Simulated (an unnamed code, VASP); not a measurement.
SnSe: VASP beside the unnamed code

```
CELL_PARAMETERS angstrom
4.18990 0.00000 0.00000
0.00000 4.18990 0.00000
0.00000 0.00000 21.95925
ATOMIC_POSITIONS crystal
Sn 0.50000 0.00000 0.20502
Sn 0.50000 0.00000 0.67314
Sn 0.00000 0.50000 0.32686
Sn 0.00000 0.50000 0.79498
Se 0.50000 0.00000 0.32683
Se 0.50000 0.00000 0.79495
Se 0.00000 0.50000 0.20505
Se 0.00000 0.50000 0.67317
```

Change from the starting cell: mode 1 (-0.4 1/cm) frozen in, largest displacement +0.350 Å.

Alike in both runs: task single point; functional LDA; k mesh 6 × 6 × 2; occupations gaussian, width 0.05 eV; no spin polarisation.

|  | VASP | unnamed code |
| --- | --- | --- |
| version | VASP 6.6.1 | unnamed code |
| potentials or method | VASP PAW LDA potentials, release 64 (Sn_d, Se) | scalar-relativistic, plane waves, PAW |
| plane-wave cutoff (eV) | 520 | 420 |
| valence electrons in the cell | 80 | 120 |

```tsv
	VASP	unnamed code	unnamed code less VASP
gap on the k mesh at the Fermi level (eV)	1.44	1.46	+0.017
least direct gap on the mesh (eV)	1.50	1.52	+0.016
rms of the force components (eV/Å)	0.014	0.001	-0.0135
```

LDA's correlation is that of Perdew and Zunger in VASP and of Perdew and Wang (1992) in the unnamed code. Atom by atom the forces differ by 0.013 eV/Å (rms over components). VASP's potentials hold 80 valence electrons a cell and the unnamed code's 120, so a difference there can come from the potentials and not from the codes.

Time and hardware:

- unnamed code: 18 s of wall time on 2 threads of an Intel Xeon at 2.7 GHz, started by `dft run input.yaml --threads 2 --pin off --max-ram 5120MiB --backend cpu --events-out ev --progress --plain --runs-dir out`.

Each run was timed once on a host shared with other jobs, which can slow it. A run may also have computed things that aren't shown. The unnamed code was a development build. These times show the scale of the cost.
